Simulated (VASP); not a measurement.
# BN (P6_3/mmc) in VASP: further runs

The runs below take BN through relaxation of cell and atoms, single point, with PBE.

Program: VASP 6.6.1. These are calculated values, not measurements. Logs are shortened: lines on timing, memory, paths and dates and some standing lists are left out, and cuts for length are marked.

## 1. The cell of the first run

The structure is hexagonal, space group P6_3/mmc (No. 194). The conventional cell has a = 2.507 Å, b = 2.507 Å, c = 6.861 Å, α = 90.00°, β = 90.00°, γ = 120.00°. B (site symmetry -6m2) has 3 N at 1.45 Å within 1.9 Å. N (site symmetry -6m2) has 3 B at 1.45 Å within 1.9 Å.

## 2. Relaxation of cell and atoms, PBE, target pressure 4 GPa, at which the enthalpy is minimised

Contents of INCAR:

```
PREC = Accurate
ENCUT = 600
EDIFF = 1E-7
ISMEAR = 0
SIGMA = 0.01
LREAL = F
LASPH = T
NELM = 120
ALGO = Normal
ISIF = 3
LWAVE = F
LCHARG = F
GGA = PE
IBRION = 2
NSW = 80
EDIFFG = -0.002
PSTRESS = 40.0
GGA_COMPAT = F
NELMIN = 4
```

Contents of KPOINTS:

```
Automatic mesh
0
Gamma
  12 12 4
```

Contents of POSCAR:

```
BN
1.0
    2.5074917215      0.0000000000      0.0000000000
   -1.2537458608      2.1715515306      0.0000000000
    0.0000000000      0.0000000000      6.8607912796
B N
2 2
Direct
    0.3333333333      0.6666666667      0.0000000000
    0.6666666667      0.3333333333      0.5000000000
    0.6666666667      0.3333333333      0.0000000000
    0.3333333333      0.6666666667      0.5000000000
```

Potentials or basis: VASP PAW PBE potentials, release 64 (B, N).

Launch:

```sh
$ cat potpaw_PBE.64/B/POTCAR potpaw_PBE.64/N/POTCAR > POTCAR
$ mpirun -np 1 vasp_std > vasp.out
```

OUTCAR:

```text
PREC = Accurate
   ENCUT = 600
   EDIFF = 1E-7
   ISMEAR = 0
   LREAL = F
   LASPH = T
   NELM = 120
   ISIF = 3
   GGA = PE
   IBRION = 2
   NSW = 80
   EDIFFG = -0.002
   PSTRESS = 40.0
   NELMIN = 4

 ion  position               nearest neighbor table
   1  0.333  0.667  0.000-   3 1.45   3 1.45   3 1.45
   2  0.667  0.333  0.500-   4 1.45   4 1.45   4 1.45
   3  0.667  0.333  0.000-   1 1.45   1 1.45   1 1.45
   4  0.333  0.667  0.500-   2 1.45   2 1.45   2 1.45

  LATTYP: Found a hexagonal cell.
 ALAT       =     2.5074917215
 C/A-ratio  =     2.7361172206

  Lattice vectors:

 A1 = (   2.5074917215,   0.0000000000,   0.0000000000)
 A2 = (  -1.2537458608,   2.1715515306,   0.0000000000)
 A3 = (   0.0000000000,   0.0000000000,   6.8607912796)

Analysis of symmetry for initial positions (statically):
=====================================================================
 Subroutine PRICEL returns:
 Original cell was already a primitive cell.

 Routine SETGRP: Setting up the symmetry group for a
 hexagonal supercell.

 Subroutine GETGRP returns: Found 24 space group operations
 (whereof 12 operations were pure point group operations)
 out of a pool of 24 trial point group operations.

The static configuration has the point symmetry D_3h.
 The point group associated with its full space group is D_6h.

Analysis of symmetry for dynamics (positions and initial velocities):
=====================================================================
 Subroutine PRICEL returns:
 Original cell was already a primitive cell.

 Routine SETGRP: Setting up the symmetry group for a
 hexagonal supercell.

 Subroutine GETGRP returns: Found 24 space group operations
 (whereof 12 operations were pure point group operations)
 out of a pool of 24 trial point group operations.

The dynamic configuration has the point symmetry D_3h.
 The point group associated with its full space group is D_6h.

 Subroutine INISYM returns: Found 24 space group operations
 (whereof 12 operations are pure point group operations),
 and found     1 'primitive' translations

----------------------------------------------------------------------------------------

                                     Primitive cell

  volume of cell :      37.3580

  direct lattice vectors                    reciprocal lattice vectors
     2.507491722  0.000000000  0.000000000     0.398804906  0.230250120  0.000000000
    -1.253745861  2.171551531  0.000000000     0.000000000  0.460500240  0.000000000
     0.000000000  0.000000000  6.860791280     0.000000000  0.000000000  0.145755782

  length of vectors
     2.507491722  2.507491722  6.860791280     0.460500240  0.460500240  0.145755782

  position of ions in fractional coordinates (direct lattice)
     0.333333333  0.666666667  0.000000000
     0.666666667  0.333333333  0.500000000
     0.666666667  0.333333333  0.000000000
     0.333333333  0.666666667  0.500000000

  ion indices of the primitive-cell ions
   primitive index   ion index
                 1           1
                 2           2
                 3           3
                 4           4

----------------------------------------------------------------------------------------

 KPOINTS: Automatic mesh

Automatic generation of k-mesh.
 Grid dimensions read from file:
 generate k-points for:   12   12    4

 Generating k-lattice:

  Cartesian coordinates                     Fractional coordinates (reciprocal lattice)
     0.033233742  0.019187510  0.000000000     0.083333333 -0.000000000  0.000000000
     0.000000000  0.038375020  0.000000000     0.000000000  0.083333333  0.000000000
     0.000000000  0.000000000  0.036438946     0.000000000  0.000000000  0.250000000

  Length of vectors
     0.038375020  0.038375020  0.036438946

  Shift w.r.t. Gamma in fractional coordinates (k-lattice)
     0.000000000  0.000000000  0.000000000

 Subroutine IBZKPT returns following result:
 ===========================================

 Found     57 irreducible k-points:

 Following reciprocal coordinates:
            Coordinates               Weight
  0.000000  0.000000  0.000000      1.000000
  0.083333  0.000000  0.000000      6.000000
  0.166667 -0.000000  0.000000      6.000000
  0.250000 -0.000000  0.000000      6.000000
  0.333333  0.000000  0.000000      6.000000
  0.416667 -0.000000  0.000000      6.000000
[... 16 lines left out ...]
  0.250000 -0.000000  0.250000     12.000000
  0.333333  0.000000  0.250000     12.000000
 [... further k-points ...]
   k-points           NKPTS =     57   k-points in BZ     NKDIM =     57   number of bands    NBANDS=     12
   number of dos      NEDOS =    301   number of ions     NIONS =      4
   total plane-waves  NPLWV =  22400
   dimension x,y,z NGX =    20 NGY =   20 NGZ =   56
   dimension x,y,z NGXF=    40 NGYF=   40 NGZF=  112
   ions per type =               2   2
   NGX,Y,Z   is equivalent  to a cutoff of  13.26, 13.26, 13.57 a.u.
   NGXF,Y,Z  is equivalent  to a cutoff of  26.52, 26.52, 27.14 a.u.
 SYSTEM =  unknown system
   PREC   = accura    normal or accurate (medium, high low for compatibility)
   ISTART =      0    job   : 0-new  1-cont  2-samecut
   ICHARG =      2    charge: 1-file 2-atom 10-const
   ISPIN  =      1    spin polarized calculation?
   LNONCOLLINEAR =      F non collinear calculations
   LSORBIT =      F    spin-orbit coupling
   LASPH  =      T    aspherical Exc in radial PAW
   ENCUT  =  600.0 eV  44.10 Ry    6.64 a.u.   5.01  5.01 13.70*2*pi/ulx,y,z
   NELM   =    120;   NELMIN=  4; NELMDL= -5     # of ELM steps
   EDIFF  = 0.1E-06   stopping-criterion for ELM
   LREAL  =      F    real-space projection
   EDIFFG = -.2E-02   stopping-criterion for IOM
   NSW    =     80    number of steps for IOM
   IBRION =      2    ionic relax: 0-MD 1-quasi-New 2-CG
   NFREE  =      1    steps in history (QN), initial steepest desc. (CG)
   ISIF   =      3    stress and relaxation
   ISYM   =      2    0-nonsym 1-usesym 2-fastsym
   POTIM  = 0.5000    time-step for ionic-motion
   TEBEG  =    0.0;   TEEND  =   0.0 temperature during run
   PSTRESS=   40.0 pullay stress
   NELECT =      16.0000    total number of electrons
   NUPDOWN=      -1.0000    fix difference up-down
   EMIN   =  10.00;   EMAX   =-10.00  energy-range for DOS
   EFERMI =   0.00;   METHOD = LEGACY
   ISMEAR =     0;   SIGMA  =   0.01  broadening in eV -4-tet -1-fermi 0-gaus
   EFERMI_NEDOS =   21; number of points for ismear=-14 and -15
   IALGO  =     38    algorithm
   IMIX   =      4    mixing-type and parameters
     AMIX     =   0.40;   BMIX     =  1.00
     AMIX_MAG =   1.60;   BMIX_MAG =  1.00
  volume/ion in A,a.u.               =       9.34        63.03
  Fermi-wavevector in a.u.,A,eV,Ry     =   1.234014  2.331949 20.718835  1.522791
  Thomas-Fermi vector in A             =   2.368721
   LORBIT       =      0    0 simple, 1 ext, 2 COOP (PROOUT), +10 PAW based schemes
   GGA     = PE    functional components
   LHFCALC =     F    Hartree Fock is set to
   AEXX    =    0.0000 exact exchange contribution
   IVDW    =     0    specifies the selected vdW correction
   LEPSILON=     F    determine dielectric tensor
   LRPA    =     F    only Hartree local field effects (RPA)
 conjugate gradient relaxation of ions
 non-spin polarized calculation
 Gauss-broadening in eV      SIGMA  =   0.01
  energy-cutoff  :      600.00
  volume of cell :       37.36
 maximum number of plane-waves:      1272
 NGX is ok and might be reduce to    20

--------------------------------------- Ionic step        1  -------------------------------------------

 number of electron      15.9999998 magnetization

 Free energy of the ion-electron system (eV)
  ---------------------------------------------------
  ext. energy  EPLUGINS =         0.00000000
  ---------------------------------------------------
  free energy    TOTEN  =       -35.17962583 eV

  energy without entropy =      -35.17962583  energy(sigma->0) =      -35.17962583

------------------------ aborting loop because EDIFF is reached ----------------------------------------

  FORCE on cell =-STRESS in cart. coord.  units (eV):
  Direction    XX          YY          ZZ          XY          YZ          ZX
  --------------------------------------------------------------------------------------
  -------------------------------------------------------------------------------------
  Total        0.4521603      0.4521603      0.4061718     -0.0000000     -0.0000000      0.0000000
  in kB       19.3918450     19.3918450     17.4195318     -0.0000000     -0.0000000      0.0000000
  external PRESSURE =     -21.2655927 kB  Pullay stress =      40.0000000 kB
[... 103 lines left out ...]
  energy  without entropy=      -35.1732107461  energy(sigma->0) =      -35.17321075

  enthalpy is  TOTEN    =       -34.2493030036 eV   P V=        0.9239077425

 E-fermi :   2.2677     XC(G=0):  -9.9421

 val. band max:        2.1283485636   @ k =   0.3333   0.3333   0.5000
 cond. band min:       6.4425937729   @ k =   0.5000  -0.0000   0.0000
 fundamental gap:      4.3142452093
 Fermi energy:         2.2676502308

 k-point     1 :       0.0000    0.0000    0.0000
  band No.  band energies     occupation
      1     -15.6775      2.00000
      2     -15.4271      2.00000
      3      -4.0205      2.00000
      4      -2.1028      2.00000
      5       0.8034      2.00000
      6       0.8034      2.00000
      7       0.8331      2.00000
      8       0.8331      2.00000
      9       7.2661      0.00000
     10      12.2164      0.00000
     11      13.7233      0.00000
     12      13.7233      0.00000
[... 333 lines left out ...]
      1     -13.6648      2.00000
      2     -13.5385      2.00000
      3      -4.7641      2.00000
      4      -4.7174      2.00000
      5      -1.4544      2.00000
      6      -1.4189      2.00000
      7      -1.0089      2.00000
      8       0.0823      2.00000
      9       9.0235      0.00000
     10       9.5245      0.00000
     11      11.0235      0.00000
     12      12.3949      0.00000

 [... further k-points ...]

[... ionic steps 4 to 7 ...]

--------------------------------------- Ionic step        8  -------------------------------------------

 number of electron      16.0000000 magnetization

------------------------ aborting loop because EDIFF is reached ----------------------------------------
[... 75 lines left out ...]
--------------------------------------- Ionic step       10  -------------------------------------------

 number of electron      16.0000000 magnetization

 Free energy of the ion-electron system (eV)
  ---------------------------------------------------
  ext. energy  EPLUGINS =         0.00000000
  ---------------------------------------------------
  free energy    TOTEN  =       -35.13675058 eV

  energy without entropy =      -35.13675058  energy(sigma->0) =      -35.13675058

 E-fermi :   2.6417     XC(G=0): -10.2942

 val. band max:        2.5842416778   @ k =   0.3333   0.2500   0.0000
 cond. band min:       6.7843427253   @ k =   0.5000  -0.0000   0.0000
 fundamental gap:      4.2001010474
 Fermi energy:         2.6417344726

 k-point     1 :       0.0000    0.0000    0.0000
  band No.  band energies     occupation
      1     -15.2920      2.00000
      2     -14.9138      2.00000
      3      -3.8214      2.00000
      4      -1.3290      2.00000
      5       1.2206      2.00000
      6       1.2206      2.00000
      7       1.2723      2.00000
      8       1.2723      2.00000
      9       8.0408      0.00000
     10      13.2646      0.00000
     11      14.0891      0.00000
     12      14.0891      0.00000
[... 380 lines left out ...]
  energy  without entropy=      -35.1367505839  energy(sigma->0) =      -35.13675058

  enthalpy is  TOTEN    =       -34.2667761189 eV   P V=        0.8699744650

 reached required accuracy - stopping structural energy minimisation
```

Run time: 3.3 min. Hardware: 1 thread of Intel Xeon 8481C, shared host; peak memory 0.17 GiB.

What came out:

| Item | Value |
| --- | --- |
| Free energy | -35.1368 eV |
| Relaxed volume | 8.71 Å³/atom |
| Relaxed cell | a = 2.503 Å, b = 2.503 Å, c = 6.421 Å, α = 90.00°, β = 90.00°, γ = 120.00° |
| Space group after relaxing (to 0.1 Å) | P6_3/mmc (No. 194) |
| Energy change on relaxing (the run minimises the enthalpy) | +10.7 meV/atom |
| Ionic steps | 10 |
| Pressure after relaxing | 4.0 GPa |
| Band gap on the k mesh | 4.20 eV (least direct gap 4.58 eV) |

The path:
```
step  energy change (eV)  largest force (eV/Å)  pressure (GPa)  volume (Å³)
   1              0.0000                0.0000            1.87        37.36
   2              0.0162                0.0000            6.13        36.69
   3              0.0064                0.0000            4.07        37.01
   4              0.0099                0.0000            4.07        36.70
   5              0.0235                0.0000            4.13        35.77
   6              0.0700                0.0000            4.56        33.92
   7              0.0415                0.0000            4.28        34.90
   8              0.0438                0.0000            4.30        34.81
   9              0.0393                0.0000            2.54        35.03
  10              0.0429                0.0000            4.00        34.85
```

Final structure:
```
B N
1.0
     2.50332    0.00000    0.00000
    -1.25166    2.16794    0.00000
     0.00000    0.00000    6.42086
B N
2 2
Cartesian
  0.0000 1.4453 0.0000
  1.2517 0.7226 3.2104
  1.2517 0.7226 6.4209
  0.0000 1.4453 3.2104
```

Levels at points of the mesh, in eV from the valence-band top:
| k point | band 6 | band 7 | band 8 | band 9 | band 10 | band 11 |
| --- | --- | --- | --- | --- | --- | --- |
| (0.00, 0.00, 0.00) | -1.36 | -1.31 | -1.31 | 5.46 | 10.68 | 11.50 |
| (0.50, 0.00, 0.00) | -4.10 | -1.59 | -0.38 | 4.20 | 5.78 | 9.55 |
| (0.00, 0.00, 0.50) | -1.34 | -1.34 | -1.34 | 8.01 | 8.01 | 11.58 |
| (0.50, 0.00, 0.50) | -4.14 | -0.95 | -0.95 | 4.70 | 4.70 | 9.92 |

Caveat: the cell is relaxed towards a set pressure, so the run minimises the enthalpy, not the energy; this functional lacks dispersion, which binds layers or chains, so the pressure and a relaxed spacing across them are unreliable. A k mesh can miss the band edges.

## 3. Relaxation of cell and atoms, PBE, target pressure 6 GPa, at which the enthalpy is minimised

This run uses another cell than the first one, of 8.77 Å³/atom.

Contents of INCAR:

```
  PREC = Accurate
  ENCUT = 600
  EDIFF = 1E-7
  ISMEAR = 0
  SIGMA = 0.01
  LREAL = F
  LASPH = T
  NELM = 120
  ALGO = Normal
  ISIF = 3
  LWAVE = F
  LCHARG = F
  GGA = PE
  IBRION = 2
  NSW = 80
  EDIFFG = -0.002
  PSTRESS = 60.0
  GGA_COMPAT = F
  NELMIN = 4
```

KPOINTS is that of step 2.

Contents of POSCAR:

```
BN
1.0
    2.5034089068      0.0000000000      0.0000000000
   -1.2517044534      2.1680157093      0.0000000000
    0.0000000000      0.0000000000      6.4648447524
B N
2 2
Direct
    0.3333333333      0.6666666667      0.0000000000
    0.6666666667      0.3333333333      0.5000000000
    0.6666666667      0.3333333333      0.0000000000
    0.3333333333      0.6666666667      0.5000000000
```

Potentials or basis: VASP PAW PBE potentials, release 64 (B, N).

Launch:

```sh
$ cat potpaw_PBE.64/B/POTCAR potpaw_PBE.64/N/POTCAR > POTCAR
$ mpirun -np 1 vasp_std > vasp.out
```

It took 2.3 min on 1 thread of Intel Xeon (Emerald Rapids), shared host; peak memory 0.17 GiB.

It converged, with:

* Free energy: -35.0905 eV
* Relaxed volume: 8.37 Å³/atom
* Relaxed cell: a = 2.500 Å, b = 2.500 Å, c = 6.190 Å, α = 90.00°, β = 90.00°, γ = 120.00°
* Space group after relaxing (to 0.1 Å): P6_3/mmc (No. 194)
* Energy change on relaxing (the run minimises the enthalpy): +11.9 meV/atom
* Ionic steps: 9
* Pressure after relaxing: 6.0 GPa
* Band gap on the k mesh: 4.13 eV (least direct gap 4.47 eV)

Step by step:
```csv
step,energy change (eV),largest force (eV/Å),pressure (GPa),volume (Å³)
1,0.0000,0.0000,3.87,35.09
2,0.0218,0.0000,8.20,34.50
3,0.0094,0.0000,6.08,34.78
4,0.0157,0.0000,6.07,34.52
5,0.0386,0.0000,6.13,33.75
6,0.0499,0.0000,6.19,33.43
7,0.0485,0.0000,6.18,33.47
8,0.0448,0.0000,5.31,33.57
9,0.0477,0.0000,6.01,33.49
```

Final structure:
```cif
data_structure
_symmetry_space_group_name_H-M 'P 1'
_symmetry_Int_Tables_number 1
_cell_length_a 2.4996
_cell_length_b 2.4996
_cell_length_c 6.1898
_cell_angle_alpha 90.000
_cell_angle_beta 90.000
_cell_angle_gamma 120.000
_cell_volume 33.49
loop_
_atom_site_label
_atom_site_type_symbol
_atom_site_fract_x
_atom_site_fract_y
_atom_site_fract_z
_atom_site_occupancy
B1 B 0.33333 0.66667 0.00000 1
B2 B 0.66667 0.33333 0.50000 1
N1 N 0.66667 0.33333 0.00000 1
N2 N 0.33333 0.66667 0.50000 1
```

Levels at points of the mesh, in eV from the valence-band top:
| k point | band 6 | band 7 | band 8 | band 9 | band 10 | band 11 |
| --- | --- | --- | --- | --- | --- | --- |
| (0.00, 0.00, 0.00) | -1.40 | -1.33 | -1.33 | 5.71 | 11.08 | 11.48 |
| (0.50, 0.00, 0.00) | -4.12 | -1.77 | -0.33 | 4.13 | 5.95 | 9.61 |
| (0.00, 0.00, 0.50) | -1.36 | -1.36 | -1.36 | 8.46 | 8.46 | 11.58 |
| (0.50, 0.00, 0.50) | -4.18 | -1.00 | -1.00 | 4.67 | 4.67 | 9.96 |

Caveat: the cell is relaxed towards a set pressure, so the run minimises the enthalpy, not the energy; this functional lacks dispersion, which binds layers or chains, so the pressure and a relaxed spacing across them are unreliable.

(Part 1 of 2 ends here.)
